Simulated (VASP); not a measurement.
Set up this calculation in VASP 6.6.1, as the native input.

* Task: single point
* Functional: PBE
* Potentials or basis: VASP PAW PBE potentials, release 64 (Al)
* Cutoff: 520 eV
* k mesh: 8 × 8 × 8
* Occupations: gaussian, width 0.1 eV
* Spin: no spin polarisation
* Dipole correction: no
* Further INCAR settings: ALGO = Normal; EDIFF = 1e-06; NBANDS = 8

The structure of Al lies in POSCAR:

```
Al
1.0
   -1.4122212770      1.4464334592      2.0212238807
    1.4122212770     -1.4464334592      2.0212238807
    1.4122212770      1.4464334592     -2.0212238807
Al
1
Direct
    0.5000000000      0.5000000000      0.0000000000
```

These files were run (other wordings do the same):

INCAR

```
SYSTEM = Al
ALGO = Normal ; EDIFF = 1E-6
ENCUT = 520 ; GGA = PE
ISIF = 2 ; ISMEAR = 0
LASPH = .True. ; LCHARG = .True.
LELF = .True. ; LREAL = .False.
LVHAR = .True. ; LWAVE = .False.
NBANDS = 8 ; NELM = 80
PREC = Accurate ; SIGMA = 0.1
```

KPOINTS

```
k-points
0
Gamma
  8 8 8
  0 0 0
```

Potentials or basis: VASP PAW PBE potentials, release 64 (Al).

Run with:

```console
$ cat potpaw_PBE.64/Al/POTCAR > POTCAR
$ mpirun -np 1 vasp_std > vasp.out
```

Results of the run:

The pressure is 0.0 GPa and the band gap on the k mesh is zero (an odd number of electrons rules out a gap without spin polarisation).

It took 6.4 s on 1 thread of Intel(R) Xeon(R) Platinum 8488C (Sapphire Rapids), on a shared host, peak memory 0.13 GiB.
